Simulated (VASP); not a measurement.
# PbC (P-6m2) in VASP: single point with PBE

Aim: the single point of PbC with PBE.

Program: VASP 6.6.1. These are calculated values, not measurements. Logs are shortened: lines on timing, memory, paths and dates and some standing lists are left out, and cuts for length are marked.

### 1 The cell of the first run

Symmetry: P-6m2, No. 187, hexagonal system. The conventional cell has a = 3.582 Å, b = 3.582 Å, c = 3.190 Å, α = 90.00°, β = 90.00°, γ = 120.00°. Pb (site symmetry -6m2) has 6 C at 2.61 Å and 2 Pb at 3.19 Å within 3.4 Å. C (site symmetry -6m2) has 6 Pb at 2.61 Å and 2 C at 3.19 Å within 3.4 Å.

The cell was generated, and may not be a known phase.

### 2 Single point, PBE

Input file INCAR:

```
SYSTEM = PbC
PREC = Accurate ; ENCUT = 600
EDIFF = 1E-6 ; ISMEAR = 0
SIGMA = 0.2 ; LREAL = .False.
LASPH = .True. ; NELM = 120
ALGO = Normal ; ISIF = 2
LWAVE = .False. ; LCHARG = .False.
GGA = PE ; NBANDS = 16
GGA_COMPAT = .False.
```

Input file KPOINTS:

```
regular mesh
0
Gamma
  6 6 5
  0 0 0
```

Input file POSCAR:

```
PbC
1.0
    3.5817263247      0.0000000028      0.0000000000
   -1.7908631648      3.1018659852      0.0000000000
    0.0000000000      0.0000000000      3.1898575623
Pb C
1 1
Direct
    0.6666666667      0.3333333333      0.5000000000
    0.0000000000      0.0000000000      0.0000000000
```

Potentials or basis: VASP PAW PBE potentials, release 64 (Pb_d, C).

Launch:

```bash
$ cat potpaw_PBE.64/Pb_d/POTCAR potpaw_PBE.64/C/POTCAR > POTCAR
$ mpirun -np 1 vasp_std > vasp.out
```

OUTCAR:

```text
SYSTEM = PbC
   PREC = Accurate
   ENCUT = 600
   EDIFF = 1E-6
   ISMEAR = 0
   LREAL = .False.
   LASPH = .True.
   NELM = 120
   ISIF = 2
   GGA = PE

 ion  position               nearest neighbor table
   1  0.667  0.333  0.500-   2 2.61   2 2.61   2 2.61   2 2.61   2 2.61   2 2.61
   2  0.000  0.000  0.000-   1 2.61   1 2.61   1 2.61   1 2.61   1 2.61   1 2.61

  LATTYP: Found a hexagonal cell.
 ALAT       =     3.5817263247
 C/A-ratio  =     0.8905922098

  Lattice vectors:

 A1 = (   3.5817263247,   0.0000000028,   0.0000000000)
 A2 = (  -1.7908631648,   3.1018659852,   0.0000000000)
 A3 = (   0.0000000000,   0.0000000000,   3.1898575623)

Analysis of symmetry for initial positions (statically):
=====================================================================
 Subroutine PRICEL returns:
 Original cell was already a primitive cell.

 Routine SETGRP: Setting up the symmetry group for a
 hexagonal supercell.

 Subroutine GETGRP returns: Found 12 space group operations
 (whereof 12 operations were pure point group operations)
 out of a pool of 24 trial point group operations.

The static configuration has the point symmetry D_3h.

Analysis of symmetry for dynamics (positions and initial velocities):
=====================================================================
 Subroutine PRICEL returns:
 Original cell was already a primitive cell.

 Routine SETGRP: Setting up the symmetry group for a
 hexagonal supercell.

 Subroutine GETGRP returns: Found 12 space group operations
 (whereof 12 operations were pure point group operations)
 out of a pool of 24 trial point group operations.

The dynamic configuration has the point symmetry D_3h.

 Subroutine INISYM returns: Found 12 space group operations
 (whereof 12 operations are pure point group operations),
 and found     1 'primitive' translations

----------------------------------------------------------------------------------------

                                     Primitive cell

  volume of cell :      35.4394

  direct lattice vectors                    reciprocal lattice vectors
     3.581726325  0.000000003  0.000000000     0.279194977  0.161193296  0.000000000
    -1.790863165  3.101865985  0.000000000    -0.000000000  0.322386591  0.000000000
     0.000000000  0.000000000  3.189857562     0.000000000  0.000000000  0.313493622

  length of vectors
     3.581726325  3.581726325  3.189857562     0.322386591  0.322386591  0.313493622

[... 76 lines left out ...]
   EDIFF  = 0.1E-05   stopping-criterion for ELM
   LREAL  =      F    real-space projection
   EDIFFG = 0.1E-04   stopping-criterion for IOM
   NSW    =      0    number of steps for IOM
   IBRION =     -1    ionic relax: 0-MD 1-quasi-New 2-CG
   NFREE  =      0    steps in history (QN), initial steepest desc. (CG)
   ISIF   =      2    stress and relaxation
   ISYM   =      2    0-nonsym 1-usesym 2-fastsym
   POTIM  = 0.5000    time-step for ionic-motion
   TEBEG  =    0.0;   TEEND  =   0.0 temperature during run
   PSTRESS=    0.0 pullay stress
   NELECT =      18.0000    total number of electrons
   NUPDOWN=      -1.0000    fix difference up-down
   EMIN   =  10.00;   EMAX   =-10.00  energy-range for DOS
   EFERMI =   0.00;   METHOD = LEGACY
   ISMEAR =     0;   SIGMA  =   0.20  broadening in eV -4-tet -1-fermi 0-gaus
   EFERMI_NEDOS =   21; number of points for ismear=-14 and -15
   IALGO  =     38    algorithm
   IMIX   =      4    mixing-type and parameters
     AMIX     =   0.40;   BMIX     =  1.00
     AMIX_MAG =   1.60;   BMIX_MAG =  1.00
  volume/ion in A,a.u.               =      17.72       119.58
  Fermi-wavevector in a.u.,A,eV,Ry     =   1.306181  2.468325 23.213026  1.706109
  Thomas-Fermi vector in A             =   2.437000
   LORBIT       =      0    0 simple, 1 ext, 2 COOP (PROOUT), +10 PAW based schemes
   GGA     = PE    functional components
   LHFCALC =     F    Hartree Fock is set to
   AEXX    =    0.0000 exact exchange contribution
   IVDW    =     0    specifies the selected vdW correction
   LEPSILON=     F    determine dielectric tensor
   LRPA    =     F    only Hartree local field effects (RPA)
 non-spin polarized calculation
 Gauss-broadening in eV      SIGMA  =   0.20
  energy-cutoff  :      600.00
  volume of cell :       35.44
 maximum number of plane-waves:      1197
 NGX is ok and might be reduce to    30
   NGX = 15   NGY = 15   NGZ = 13

 number of electron      18.0000005 magnetization

 Free energy of the ion-electron system (eV)
  ---------------------------------------------------
  ext. energy  EPLUGINS =         0.00000000
  ---------------------------------------------------
  free energy    TOTEN  =        -8.79055735 eV

  energy without entropy =       -8.76431372  energy(sigma->0) =       -8.77743553

 E-fermi :   7.3001     XC(G=0): -10.9096

 val. band max:        7.2914755135   @ k =   0.3333   0.0000   0.4000
 cond. band min:       7.3591533826   @ k =   0.5000  -0.0000   0.0000
 fundamental gap:      0.0676778692
 Fermi energy:         7.3001225244

 k-point     1 :       0.0000    0.0000    0.0000
  band No.  band energies     occupation
      1      -9.7149      2.00000
      2      -9.4316      2.00000
      3      -9.4316      2.00000
      4      -9.1637      2.00000
      5      -9.1637      2.00000
      6      -6.2561      2.00000
[... 376 lines left out ...]
      3      -9.3307      2.00000
      4      -9.2852      2.00000
      5      -9.0811      2.00000
      6      -1.0287      2.00000
[... 8 lines left out ...]
     15      22.3389      0.00000
     16      22.8800      0.00000

------------------------ aborting loop because EDIFF is reached ----------------------------------------

  FORCE on cell =-STRESS in cart. coord.  units (eV):
  Direction    XX          YY          ZZ          XY          YZ          ZX
  --------------------------------------------------------------------------------------
  -------------------------------------------------------------------------------------
  Total       -0.0840668     -0.0840668     -0.1203170      0.0000000     -0.0000000      0.0000000
  in kB       -3.8005660     -3.8005660     -5.4393980      0.0000000     -0.0000000      0.0000000
  external PRESSURE =      -4.3468434 kB  Pullay stress =       0.0000000 kB

 VOLUME and BASIS-vectors are now :
 -----------------------------------------------------------------------------
  energy-cutoff  :      600.00
  volume of cell :       35.44
      direct lattice vectors                 reciprocal lattice vectors
     3.581726325  0.000000003  0.000000000     0.279194977  0.161193296  0.000000000
    -1.790863165  3.101865985  0.000000000    -0.000000000  0.322386591  0.000000000
     0.000000000  0.000000000  3.189857562     0.000000000  0.000000000  0.313493622

 POSITION                                       TOTAL-FORCE (eV/Angst)
 -----------------------------------------------------------------------------------
      1.79086      1.03396      1.59493         0.000000     -0.000000      0.000000
      0.00000      0.00000      0.00000        -0.000000      0.000000      0.000000
 -----------------------------------------------------------------------------------
    total drift:                               -0.000000      0.000000      0.000000

  FREE ENERGIE OF THE ION-ELECTRON SYSTEM (eV)
  ---------------------------------------------------
  free  energy   TOTEN  =        -8.7905573473 eV

  energy  without entropy=       -8.7643137188  energy(sigma->0) =       -8.77743553
```

OSZICAR:

```text
N       E                     dE             d eps       ncg     rms          rms(c)
DAV:   1     0.132449116846E+03    0.13245E+03   -0.10028E+04   672   0.150E+03
DAV:   2    -0.146530906262E+01   -0.13391E+03   -0.12804E+03   728   0.343E+02
DAV:   3    -0.935072284779E+01   -0.78854E+01   -0.77535E+01   840   0.793E+01
DAV:   4    -0.952036335754E+01   -0.16964E+00   -0.16952E+00   840   0.126E+01
DAV:   5    -0.952629382877E+01   -0.59305E-02   -0.59303E-02   944   0.239E+00    0.393E+00
DAV:   6    -0.879109637842E+01    0.73520E+00   -0.22458E+00  1032   0.144E+01    0.111E+00
DAV:   7    -0.879491980441E+01   -0.38234E-02   -0.13823E-01   760   0.247E+00    0.760E-01
DAV:   8    -0.879248963303E+01    0.24302E-02   -0.27074E-02   896   0.146E+00    0.344E-01
DAV:   9    -0.879049044660E+01    0.19992E-02   -0.49575E-03   952   0.629E-01    0.857E-02
DAV:  10    -0.879055972672E+01   -0.69280E-04   -0.50926E-04   840   0.153E-01    0.256E-02
DAV:  11    -0.879055766086E+01    0.20659E-05   -0.11675E-05   896   0.312E-02    0.708E-03
DAV:  12    -0.879055734727E+01    0.31359E-06   -0.90589E-07   720   0.100E-02
   1 F= -.87905573E+01 E0= -.87774355E+01  d E =-.262436E-01
```

Wall time 16 s (1 thread of Intel Xeon 8481C, shared host); peak memory 0.17 GiB.

Results:

* Free energy: -8.7906 eV
* Pressure: -0.4 GPa
* Band gap on the k mesh: zero (bands 9 and 10 overlap by 2.82 eV)

Stress tensor (GPa, compression positive):
```
-0.38  0.00  0.00
 0.00 -0.38  0.00
 0.00  0.00 -0.54
```

Levels at points of the mesh, in eV from the Fermi level:
| k point | band 5 | band 6 | band 7 | band 8 | band 9 | band 10 | band 11 | band 12 | band 13 | band 14 |
| --- | --- | --- | --- | --- | --- | --- | --- | --- | --- | --- |
| (0.00, 0.00, 0.00) | -16.46 | -13.56 | -2.95 | -0.69 | -0.37 | -0.37 | 5.85 | 5.85 | 8.28 | 9.24 |
| (0.50, 0.00, 0.00) | -16.49 | -10.68 | -8.58 | -2.10 | 0.06 | 0.68 | 4.40 | 8.04 | 8.39 | 8.44 |

Caveat: the k points lie up to 0.39 Å⁻¹ apart, too coarse for converged energies and pressures of a metal; spin-orbit coupling is left out, which moves the levels of the heavy elements.

The gap in the log of VASP goes by the Fermi energy; the results here count the filled bands.